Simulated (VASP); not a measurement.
Here is a VASP 6.6.1 calculation.

Contents of INCAR:

```
SYSTEM = HPt3
PREC = Accurate
ENCUT = 520
EDIFF = 1E-6
ISMEAR = 0
SIGMA = 0.1
LREAL = .FALSE.
LASPH = .TRUE.
NELM = 80
ALGO = Normal
ISIF = 2
LWAVE = .FALSE.
LCHARG = .FALSE.
LDIPOL = .TRUE.
IDIPOL = 3
DIPOL = 0.5 0.5 0.362
GGA = PS
IBRION = 2
NSW = 36
EDIFFG = -0.025
```

KPOINTS

```
Automatic mesh
0
G
  12 12 1
  0 0 0
```

POSCAR

```
HPt3
1.0
    2.7704873139      0.0000000000      0.0000000000
   -1.3852436569      2.3993123947      0.0000000000
    0.0000000000      0.0000000000     20.0517698534
Pt H
3 1
Selective dynamics
Direct
    0.6666666667      0.3333333333      0.1994836381  F F F
    0.3333333333      0.6666666667      0.3129860846  F F F
    0.0000000000      0.0000000000      0.4264845406  F F F
    0.0000000000      0.0000000000      0.5102676686  F F T
```

Potentials or basis: VASP PAW PBE potentials, release 64 (Pt, H).

Launch:

```console
$ cat potpaw_PBE.64/Pt/POTCAR potpaw_PBE.64/H/POTCAR > POTCAR
$ mpirun -np 1 vasp_std > vasp.out
```

Q: Estimate the energy gained by relaxing.

A: 28.5 meV/atom.

Q: Predict the band gap on the k mesh.

A: Zero (an odd number of electrons rules out a gap without spin polarisation).

Final structure:
```
Pt H
1.0
     2.77049    0.00000    0.00000
    -1.38524    2.39931    0.00000
     0.00000    0.00000   20.05177
Pt H
3 1
Cartesian
  1.3852 0.7998 4.0000
  0.0000 1.5995 6.2759
  0.0000 0.0000 8.5518
  0.0000 0.0000 10.1090
```

Caveat: the highest band is partly filled, so the run has too few bands; spin-orbit coupling is left out, which moves the levels of the heavy elements.

Run time: the PBEsol relaxation behind this (4 atoms in its input) took 86 s of wall time on one MPI rank of Intel Xeon Platinum 8488C (Sapphire Rapids). The host was shared with other jobs.
